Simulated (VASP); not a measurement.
# InGaPdSe2 (I-4m2) in VASP: notebook

The runs below take InGaPdSe2 through single point, with PBE.

All numbers are computed with VASP 6.6.1; they aren't measurements. Logs are shortened: lines on timing, memory, paths and dates and some standing lists are left out, and cuts for length are marked.

### Step 1. The cell of the first run

Symmetry: I-4m2, No. 119, tetragonal system. The conventional cell has a = 3.865 Å, b = 3.865 Å, c = 14.760 Å, α = 90.00°, β = 90.00°, γ = 90.00°. In (site symmetry -4m2) has 8 Se at 3.28 Å and 4 In at 3.87 Å and 4 Ga at 4.17 Å and 4 Pd at 4.17 Å within 4.3 Å. Within 3.5 Å of Ga (site symmetry -4m2) lie 4 Se at 2.69 Å and 4 Pd at 2.73 Å. Pd (site symmetry -4m2) has 4 Se at 2.69 Å and 4 Ga at 2.73 Å within 3.5 Å. Within 3.5 Å of Se (site symmetry 2mm) lie 2 Pd at 2.69 Å and 2 Ga at 2.69 Å and 4 In at 3.28 Å.

The cell was generated, and may not be a known phase.

### Step 2. Single point, PBE

INCAR reads:

```
SYSTEM = InGaPdSe2
PREC = Accurate ; ENCUT = 500
EDIFF = 1E-6 ; ISMEAR = 0
SIGMA = 0.15 ; LREAL = .False.
LASPH = .True. ; NELM = 120
ALGO = Normal ; ISIF = 2
LWAVE = .False. ; LCHARG = .False.
GGA = PE ; NBANDS = 32
GGA_COMPAT = .False.
```

KPOINTS reads:

```
regular mesh
0
Gamma
  4 4 4
  0 0 0
```

POSCAR reads:

```
InGaPdSe2
1.0
   -1.9325675099      1.9325675099      7.3800152205
    1.9325675099     -1.9325675099      7.3800152205
    1.9325675099      1.9325675099     -7.3800152205
In Ga Pd Se
1 1 1 2
Direct
    0.0000000000      0.0000000000      0.0000000000
    0.2500000000      0.7500000000      0.5000000000
    0.7500000000      0.2500000000      0.5000000000
    0.6233176064      0.6233176064      0.0000000000
    0.3766823936      0.3766823936      0.0000000000
```

Potentials or basis: VASP PAW PBE potentials, release 64 (In_d, Ga_d, Pd, Se).

On the command line:

```console
$ cat potpaw_PBE.64/In_d/POTCAR potpaw_PBE.64/Ga_d/POTCAR potpaw_PBE.64/Pd/POTCAR potpaw_PBE.64/Se/POTCAR > POTCAR
$ mpirun -np 1 vasp_std > vasp.out
```

OUTCAR:

```text
SYSTEM = InGaPdSe2
   PREC = Accurate
   ENCUT = 500
   EDIFF = 1E-6
   ISMEAR = 0
   LREAL = .False.
   LASPH = .True.
   NELM = 120
   ISIF = 2
   GGA = PE

 ion  position               nearest neighbor table
   1  0.000  0.000  0.000-   5 3.28   4 3.28   4 3.28   4 3.28   4 3.28   5 3.28   5 3.28   5 3.28

   2  0.250  0.750  0.500-   5 2.69   4 2.69   5 2.69   4 2.69   3 2.73   3 2.73   3 2.73   3 2.73

   3  0.750  0.250  0.500-   5 2.69   4 2.69   5 2.69   4 2.69   2 2.73   2 2.73   2 2.73   2 2.73

   4  0.623  0.623  0.000-   2 2.69   3 2.69   2 2.69   3 2.69   1 3.28   1 3.28   1 3.28   1 3.28

   5  0.377  0.377  0.000-   2 2.69   3 2.69   2 2.69   3 2.69   1 3.28   1 3.28   1 3.28   1 3.28

  LATTYP: Found a body centered tetragonal cell.
 ALAT       =     3.8651350198
 C/A-ratio  =     3.8187619230

  Lattice vectors:

 A1 = (  -1.9325675099,   1.9325675099,   7.3800152205)
 A2 = (   1.9325675099,  -1.9325675099,   7.3800152205)
 A3 = (   1.9325675099,   1.9325675099,  -7.3800152205)

Analysis of symmetry for initial positions (statically):
=====================================================================
 Subroutine PRICEL returns:
 Original cell was already a primitive cell.

 Routine SETGRP: Setting up the symmetry group for a
 body centered tetragonal supercell.

 Subroutine GETGRP returns: Found  8 space group operations
 (whereof  8 operations were pure point group operations)
 out of a pool of 16 trial point group operations.

The static configuration has the point symmetry D_2d.

Analysis of symmetry for dynamics (positions and initial velocities):
=====================================================================
 Subroutine PRICEL returns:
 Original cell was already a primitive cell.

 Routine SETGRP: Setting up the symmetry group for a
 body centered tetragonal supercell.

 Subroutine GETGRP returns: Found  8 space group operations
 (whereof  8 operations were pure point group operations)
 out of a pool of 16 trial point group operations.

The dynamic configuration has the point symmetry D_2d.

 Subroutine INISYM returns: Found  8 space group operations
 (whereof  8 operations are pure point group operations),
 and found     1 'primitive' translations

----------------------------------------------------------------------------------------

                                     Primitive cell

  volume of cell :     110.2520

  direct lattice vectors                    reciprocal lattice vectors
    -1.932567510  1.932567510  7.380015220     0.000000000  0.258723174  0.067750538
     1.932567510 -1.932567510  7.380015220     0.258723174  0.000000000  0.067750538
     1.932567510  1.932567510 -7.380015220     0.258723174  0.258723174  0.000000000

  length of vectors
     7.869832210  7.869832210  7.869832210     0.267446847  0.267446847  0.365889821

  position of ions in fractional coordinates (direct lattice)
     0.000000000  0.000000000  0.000000000
     0.250000000  0.750000000  0.500000000
     0.750000000  0.250000000  0.500000000
     0.623317606  0.623317606  0.000000000
     0.376682394  0.376682394  0.000000000

  ion indices of the primitive-cell ions
   primitive index   ion index
                 1           1
                 2           2
                 3           3
                 4           4
                 5           5

----------------------------------------------------------------------------------------

 KPOINTS: regular mesh

Automatic generation of k-mesh.
 Grid dimensions read from file:
 generate k-points for:    4    4    4

 Generating k-lattice:

  Cartesian coordinates                     Fractional coordinates (reciprocal lattice)
     0.000000000  0.064680793  0.016937634     0.250000000  0.000000000  0.000000000
     0.064680793  0.000000000  0.016937634     0.000000000  0.250000000  0.000000000
     0.064680793  0.064680793  0.000000000     0.000000000  0.000000000  0.250000000

  Length of vectors
     0.066861712  0.066861712  0.091472455

  Shift w.r.t. Gamma in fractional coordinates (k-lattice)
     0.000000000  0.000000000  0.000000000

 Subroutine IBZKPT returns following result:
 ===========================================

 Found     13 irreducible k-points:

 Following reciprocal coordinates:
            Coordinates               Weight
  0.000000  0.000000  0.000000      1.000000
  0.250000  0.000000  0.000000      8.000000
  0.500000  0.000000  0.000000      4.000000
  0.250000  0.250000  0.000000      8.000000
  0.500000  0.250000  0.000000     16.000000
 -0.250000  0.250000  0.000000      4.000000
  0.500000  0.500000  0.000000      2.000000
  0.250000  0.250000  0.250000      2.000000
 -0.250000  0.250000  0.250000      4.000000
  0.500000  0.500000  0.250000      4.000000
 -0.250000  0.500000  0.250000      8.000000
 -0.250000 -0.250000  0.250000      2.000000
  0.500000  0.500000  0.500000      1.000000
   k-points           NKPTS =     13   k-points in BZ     NKDIM =     13   number of bands    NBANDS=     32
   number of dos      NEDOS =    301   number of ions     NIONS =      5
   total plane-waves  NPLWV = 216000
   dimension x,y,z NGX =    60 NGY =   60 NGZ =   60
   dimension x,y,z NGXF=   120 NGYF=  120 NGZF=  120
   ions per type =               1   1   1   2
   NGX,Y,Z   is equivalent  to a cutoff of  12.67, 12.67, 12.67 a.u.
   NGXF,Y,Z  is equivalent  to a cutoff of  25.35, 25.35, 25.35 a.u.
 SYSTEM =  InGaPdSe2
   PREC   = accura    normal or accurate (medium, high low for compatibility)
   ISTART =      0    job   : 0-new  1-cont  2-samecut
   ICHARG =      2    charge: 1-file 2-atom 10-const
   ISPIN  =      1    spin polarized calculation?
   LNONCOLLINEAR =      F non collinear calculations
   LSORBIT =      F    spin-orbit coupling
   LASPH  =      T    aspherical Exc in radial PAW
   ENCUT  =  500.0 eV  36.75 Ry    6.06 a.u.  14.35 14.35 14.35*2*pi/ulx,y,z
   NELM   =    120;   NELMIN=  2; NELMDL= -5     # of ELM steps
   EDIFF  = 0.1E-05   stopping-criterion for ELM
   LREAL  =      F    real-space projection
   EDIFFG = 0.1E-04   stopping-criterion for IOM
   NSW    =      0    number of steps for IOM
   IBRION =     -1    ionic relax: 0-MD 1-quasi-New 2-CG
   NFREE  =      0    steps in history (QN), initial steepest desc. (CG)
   ISIF   =      2    stress and relaxation
   ISYM   =      2    0-nonsym 1-usesym 2-fastsym
   POTIM  = 0.5000    time-step for ionic-motion
   TEBEG  =    0.0;   TEEND  =   0.0 temperature during run
   PSTRESS=    0.0 pullay stress
   NELECT =      48.0000    total number of electrons
   NUPDOWN=      -1.0000    fix difference up-down
   EMIN   =  10.00;   EMAX   =-10.00  energy-range for DOS
   EFERMI =   0.00;   METHOD = LEGACY
   ISMEAR =     0;   SIGMA  =   0.15  broadening in eV -4-tet -1-fermi 0-gaus
   EFERMI_NEDOS =   21; number of points for ismear=-14 and -15
   IALGO  =     38    algorithm
   IMIX   =      4    mixing-type and parameters
     AMIX     =   0.40;   BMIX     =  1.00
     AMIX_MAG =   1.60;   BMIX_MAG =  1.00
  volume/ion in A,a.u.               =      22.05       148.80
  Fermi-wavevector in a.u.,A,eV,Ry     =   1.240775  2.344725 20.946478  1.539523
  Thomas-Fermi vector in A             =   2.375201
   LORBIT       =      0    0 simple, 1 ext, 2 COOP (PROOUT), +10 PAW based schemes
   GGA     = PE    functional components
   LHFCALC =     F    Hartree Fock is set to
   AEXX    =    0.0000 exact exchange contribution
   IVDW    =     0    specifies the selected vdW correction
   LEPSILON=     F    determine dielectric tensor
   LRPA    =     F    only Hartree local field effects (RPA)
 non-spin polarized calculation
 Gauss-broadening in eV      SIGMA  =   0.15
  energy-cutoff  :      500.00
  volume of cell :      110.25
 maximum number of plane-waves:      2811
 NGX is ok and might be reduce to    60
   NGX = 29   NGY = 29   NGZ = 29

 number of electron      47.9999997 magnetization

 Free energy of the ion-electron system (eV)
  ---------------------------------------------------
  ext. energy  EPLUGINS =         0.00000000
  ---------------------------------------------------
  free energy    TOTEN  =       -18.93700058 eV

  energy without entropy =      -18.91385819  energy(sigma->0) =      -18.92542939

 E-fermi :   5.8399     XC(G=0): -10.3305

 val. band max:        5.8155848444   @ k =   0.5000   0.5000   0.5000
 cond. band min:       5.8797228532   @ k =  -0.2500   0.2500   0.0000
 fundamental gap:      0.0641380088
 Fermi energy:         5.8399144753

 k-point     1 :       0.0000    0.0000    0.0000
  band No.  band energies     occupation
      1      -9.5235      2.00000
      2      -9.4772      2.00000
      3      -9.4655      2.00000
      4      -9.4606      2.00000
      5      -9.4606      2.00000
      6      -8.6884      2.00000
[... 24 lines left out ...]
     31      11.2435      0.00000
     32      11.2436      0.00000

 k-point     2 :       0.2500    0.0000    0.0000
  band No.  band energies     occupation
      1      -9.5232      2.00000
      2      -9.4774      2.00000
      3      -9.4679      2.00000
      4      -9.4594      2.00000
      5      -9.4576      2.00000
      6      -8.6687      2.00000
[... 24 lines left out ...]
     31      11.0369      0.00000
     32      11.9330      0.00000

 k-point     3 :       0.5000    0.0000    0.0000
  band No.  band energies     occupation
      1      -9.5428      2.00000
      2      -9.4706      2.00000
      3      -9.4573      2.00000
      4      -9.4573      2.00000
      5      -9.4505      2.00000
      6      -8.7175      2.00000
[... 24 lines left out ...]
     31      11.6014      0.00000
     32      12.2605      0.00000

 k-point     4 :       0.2500    0.2500    0.0000
  band No.  band energies     occupation
      1      -9.5206      2.00000
      2      -9.5058      2.00000
      3      -9.4678      2.00000
      4      -9.4559      2.00000
      5      -9.4460      2.00000
      6      -8.6654      2.00000
[... 24 lines left out ...]
     31      11.3303      0.00000
     32      12.8488      0.00000

 k-point     5 :       0.5000    0.2500    0.0000
  band No.  band energies     occupation
      1      -9.5407      2.00000
      2      -9.5087      2.00000
      3      -9.4654      2.00000
      4      -9.4582      2.00000
      5      -9.4299      2.00000
      6      -8.6896      2.00000
[... 24 lines left out ...]
     31      11.6082      0.00000
     32      12.0472      0.00000

 k-point     6 :      -0.2500    0.2500    0.0000
  band No.  band energies     occupation
      1      -9.5190      2.00000
      2      -9.5068      2.00000
      3      -9.4679      2.00000
      4      -9.4560      2.00000
      5      -9.4459      2.00000
      6      -8.6614      2.00000
[... 24 lines left out ...]
     31      11.4163      0.00000
     32      12.4711      0.00000

 k-point     7 :       0.5000    0.5000    0.0000
  band No.  band energies     occupation
      1      -9.5414      2.00000
      2      -9.5355      2.00000
      3      -9.4799      2.00000
      4      -9.4558      2.00000
      5      -9.4119      2.00000
      6      -8.7402      2.00000
[... 24 lines left out ...]
     31      11.4070      0.00000
     32      12.2315      0.00000

 k-point     8 :       0.2500    0.2500    0.2500
  band No.  band energies     occupation
      1      -9.5413      2.00000
      2      -9.5356      2.00000
      3      -9.4799      2.00000
      4      -9.4558      2.00000
      5      -9.4119      2.00000
      6      -8.7401      2.00000
[... 24 lines left out ...]
     31      10.3470      0.00000
     32      13.0654      0.00000

 k-point     9 :      -0.2500    0.2500    0.2500
  band No.  band energies     occupation
      1      -9.5428      2.00000
      2      -9.4706      2.00000
      3      -9.4573      2.00000
      4      -9.4573      2.00000
      5      -9.4505      2.00000
      6      -8.7175      2.00000
[... 24 lines left out ...]
     31      11.6795      0.00000
     32      12.1931      0.00000

 k-point    10 :       0.5000    0.5000    0.2500
  band No.  band energies     occupation
      1      -9.5221      2.00000
      2      -9.5049      2.00000
      3      -9.4678      2.00000
      4      -9.4559      2.00000
      5      -9.4460      2.00000
      6      -8.6681      2.00000
[... 24 lines left out ...]
     31      11.5150      0.00000
     32      13.1657      0.00000

 k-point    11 :      -0.2500    0.5000    0.2500
  band No.  band energies     occupation
      1      -9.5247      2.00000
      2      -9.4772      2.00000
      3      -9.4676      2.00000
      4      -9.4594      2.00000
      5      -9.4576      2.00000
      6      -8.6771      2.00000
[... 24 lines left out ...]
     31      11.3270      0.00000
     32      11.7178      0.00000

 k-point    12 :      -0.2500   -0.2500    0.2500
  band No.  band energies     occupation
      1      -9.5255      2.00000
      2      -9.4767      2.00000
      3      -9.4655      2.00000
      4      -9.4606      2.00000
      5      -9.4606      2.00000
      6      -8.6884      2.00000
[... 24 lines left out ...]
     31      11.1113      0.00000
     32      11.7731      0.00000

 k-point    13 :       0.5000    0.5000    0.5000
  band No.  band energies     occupation
      1      -9.5274      2.00000
      2      -9.4761      2.00000
      3      -9.4655      2.00000
      4      -9.4607      2.00000
      5      -9.4607      2.00000
      6      -8.6884      2.00000
[... 24 lines left out ...]
     31      10.9477      0.00000
     32      12.2002      0.00000

------------------------ aborting loop because EDIFF is reached ----------------------------------------

  FORCE on cell =-STRESS in cart. coord.  units (eV):
  Direction    XX          YY          ZZ          XY          YZ          ZX
  --------------------------------------------------------------------------------------
  -------------------------------------------------------------------------------------
  Total        0.2283820      0.2283820      0.2709861      0.0000000     -0.0000000      0.0000000
  in kB        3.3188369      3.3188369      3.9379577      0.0000000     -0.0000000      0.0000000
  external PRESSURE =       3.5252105 kB  Pullay stress =       0.0000000 kB

 VOLUME and BASIS-vectors are now :
 -----------------------------------------------------------------------------
  energy-cutoff  :      500.00
  volume of cell :      110.25
      direct lattice vectors                 reciprocal lattice vectors
    -1.932567510  1.932567510  7.380015220     0.000000000  0.258723174  0.067750538
     1.932567510 -1.932567510  7.380015220     0.258723174  0.000000000  0.067750538
     1.932567510  1.932567510 -7.380015220     0.258723174  0.258723174  0.000000000

 POSITION                                       TOTAL-FORCE (eV/Angst)
 -----------------------------------------------------------------------------------
      0.00000      0.00000      0.00000        -0.000000      0.000000     -0.000000
      1.93257      0.00000      3.69001        -0.000000      0.000000     -0.000000
      0.00000      1.93257      3.69001        -0.000000      0.000000     -0.000000
      0.00000      0.00000      9.20019         0.000000     -0.000000      0.009401
      0.00000      0.00000      5.55984         0.000000     -0.000000     -0.009401
 -----------------------------------------------------------------------------------
    total drift:                                0.000000     -0.000000      0.000000

  FREE ENERGIE OF THE ION-ELECTRON SYSTEM (eV)
  ---------------------------------------------------
  free  energy   TOTEN  =       -18.9370005792 eV

  energy  without entropy=      -18.9138581917  energy(sigma->0) =      -18.92542939
```

Run time: 2.5 min. Hardware: 1 thread of Intel Xeon 8481C, shared host; peak memory 0.5 GiB.

What came out:

* Free energy: -18.9370 eV
* Pressure: 0.4 GPa
* Largest force: 0.009 eV/Å
* Band gap on the k mesh: zero (bands 24 and 25 overlap by 0.20 eV)

Forces in eV/Å, atoms in the order of the input:
```
In   0.000  0.000  0.000
Ga   0.000  0.000  0.000
Pd   0.000  0.000  0.000
Se   0.000  0.000  0.009
Se   0.000  0.000 -0.009
```

Caveat: the k points lie up to 0.42 Å⁻¹ apart; spin-orbit coupling is left out, which moves the levels of the heavy elements.

### Step 3. Single point, PBE (22.71 Å³/atom)

This run uses another cell than the first one, of 22.71 Å³/atom.

INCAR reads:

```
SYSTEM = InGaPdSe2
  PREC = Accurate
  ENCUT = 500
  EDIFF = 1E-6
  ISMEAR = 0
  SIGMA = 0.1
  LREAL = .False.
  LASPH = .True.
  NELM = 120
  ALGO = Normal
  ISIF = 2
  LWAVE = .False.
  LCHARG = .False.
  GGA = PE
  NBANDS = 32
  GGA_COMPAT = .False.
```

KPOINTS reads:

```
Automatic mesh
0
Gamma
  12 12 12
  0 0 0
```

POSCAR reads:

```
InGaPdSe2
1.0
   -1.9425243441      1.9425243441      7.5216834457
    1.9425243441     -1.9425243441      7.5216834457
    1.9425243441      1.9425243441     -7.5216834457
In Ga Pd Se
1 1 1 2
Direct
    0.0000000000      0.0000000000      0.0000000000
    0.7500000000      0.2500000000      0.5000000000
    0.2500000000      0.7500000000      0.5000000000
    0.6259952466      0.6259952466      0.0000000000
    0.3740047534      0.3740047534      0.0000000000
```

Potentials or basis: VASP PAW PBE potentials, release 64 (In_d, Ga_d, Pd, Se).

On the command line:

```console
$ cat potpaw_PBE.64/In_d/POTCAR potpaw_PBE.64/Ga_d/POTCAR potpaw_PBE.64/Pd/POTCAR potpaw_PBE.64/Se/POTCAR > POTCAR
$ mpirun -np 1 vasp_std > vasp.out
```

It took 34 min on 1 thread of Oxide Virtual Turin-like, shared host; peak memory 0.91 GiB.

The run converged. Its results:

```yaml
Free_energy: -19.0062 eV
Pressure: -1.1 GPa
Largest_force: 0.014 eV/Å
Band_gap_on_the_k_mesh: zero (bands 24 and 25 overlap by 0.36 eV)
```

Forces on the atoms (eV/Å):
```
In   0.000  0.000  0.000
Ga   0.000  0.000  0.000
Pd   0.000  0.000  0.000
Se   0.000  0.000 -0.014
Se   0.000  0.000  0.014
```

Levels at points of the mesh, in eV from the Fermi level:
```csv
k point,band 20,band 21,band 22,band 23,band 24,band 25,band 26,band 27,band 28,band 29
"(0.00, 0.00, 0.00)",-2.45,-2.19,-1.72,-0.41,-0.41,1.31,1.38,3.65,3.65,3.81
"(0.50, 0.00, 0.00)",-2.35,-1.84,-1.11,-0.94,-0.24,-0.20,2.19,2.74,3.98,4.57
"(0.50, 0.50, 0.00)",-2.55,-2.38,-2.17,-2.09,-1.82,0.02,1.40,1.67,2.03,2.10
"(0.50, 0.50, 0.50)",-2.63,-2.30,-1.45,-0.22,-0.04,-0.04,2.80,2.80,2.95,3.72
```

Caveat: spin-orbit coupling is left out, which moves the levels of the heavy elements.

[end of part 1 of 2]

The gap in the log of VASP goes by the Fermi energy; the results here count the filled bands.